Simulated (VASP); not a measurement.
Runs of VASP 6.6.1 on PbS. The structure is that of space group Fm-3m (No. 225), or close to it. The cells are those of the table. 

```tsv
task	level	potentials or basis	cell	gap on the mesh (eV)	pressure (GPa)	relaxed volume (Å³/atom)
relaxation of cell and atoms	LDA	VASP PAW LDA potentials, release 64 (Pb_d, S)	relaxed from a = 4.194 Å, angles 60.0°, 2 atoms	0.04	0.0	(b)
single point	PBEsol	VASP PAW PBE potentials, release 64 (Pb_d, S)	a = 4.174 Å, angles 60.0°, 2 atoms	0.20	-0.1	-
single point	LDA	VASP PAW LDA potentials, release 64 (Pb_d, S)	a = 4.133 Å, angles 60.0°, 2 atoms	0.04	(a)	-
single point	revPBE+D3(BJ)	VASP PAW PBE potentials, release 64 (Pb_d, S)	a = 4.184 Å, angles 60.0°, 2 atoms	0.41	-0.1	-
relaxation of cell and atoms	PBEsol	VASP PAW PBE potentials, release 64 (Pb_d, S)	relaxed from a = 4.194 Å, angles 60.0°, 2 atoms	0.20	0.0	25.68
relaxation of cell and atoms	revPBE+D3(BJ)	VASP PAW PBE potentials, release 64 (Pb_d, S)	relaxed from a = 4.194 Å, angles 60.0°, 2 atoms	0.40	0.0	25.85
```

Alike in all rows: no spin polarisation; k mesh 6 × 6 × 6; cutoff (eV) 500; smearing methfessel-paxton 0.01 eV.

Question: Estimate the missing entries.

Answer: (a) 0.1; (b) 24.98.

Caveats: spin-orbit coupling is left out, which moves the levels of the heavy elements; the PAW data sets were made with another functional, which shifts forces and pressure a little (at least some runs).

A k mesh can miss the band edges, and the runs leave out spin-orbit coupling on Pb.

Wall time of the runs with 2 atoms in the input: LDA single point, 10 s; revPBE+D3(BJ) single point, 10 s; PBEsol single point, 11 s; LDA cell relaxation, 20 s; PBEsol cell relaxation, 22 s; revPBE+D3(BJ) cell relaxation, 23 s. They ran on one MPI rank of Intel Xeon Platinum 8259CL (Skylake/Cascade Lake). Launch command: `mpirun -np 1 vasp_std > vasp.out`. The times give a sense of scale, and aren't a controlled comparison. The hosts were shared, so the times are rough.
